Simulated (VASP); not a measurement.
Here is a VASP 6.6.1 calculation.

Contents of INCAR:

```
PREC = Accurate
ENCUT = 500
EDIFF = 1E-6
ISMEAR = 0
SIGMA = 0.1
LREAL = False
LASPH = True
NELM = 120
ALGO = Normal
ISIF = 2
LWAVE = False
LCHARG = False
GGA = PE
NBANDS = 43
GGA_COMPAT = False
```

KPOINTS

```
regular mesh
0
Gamma
  4 4 4
```

Contents of POSCAR:

```
Ta2Ti
1.0
    0.0000000000      3.6426030500      3.6426030500
    3.6426030500      0.0000000000      3.6426030500
    3.6426030500      3.6426030500      0.0000000000
Ti Ta
2 4
Direct
    0.5000000000      0.5000000000      0.5000000000
    0.7500000000      0.7500000000      0.7500000000
    0.1250000000      0.1250000000      0.1250000000
    0.6250000000      0.1250000000      0.1250000000
    0.1250000000      0.6250000000      0.1250000000
    0.1250000000      0.1250000000      0.6250000000
```

Potentials or basis: VASP PAW PBE potentials, release 64 (Ti_sv, Ta_pv).

The run is started by

```sh
$ cat potpaw_PBE.64/Ti_sv/POTCAR potpaw_PBE.64/Ta_pv/POTCAR > POTCAR
$ mpirun -np 1 vasp_std > vasp.out
```

What does it give for the pressure?

35.7 GPa.

What does it give for the band gap on the k mesh?

Zero (bands 34 and 35 overlap by 0.81 eV).

Caveat: the k points lie up to 0.37 Å⁻¹ apart, too coarse for converged energies and pressures of a metal; spin-orbit coupling is left out, which moves the levels of the heavy elements.

Time and hardware: the PBE single point behind this (6 atoms in its input) took 45 s of wall time on one MPI rank of Intel Xeon 8481C. The host was shared with other jobs, which can slow a run.
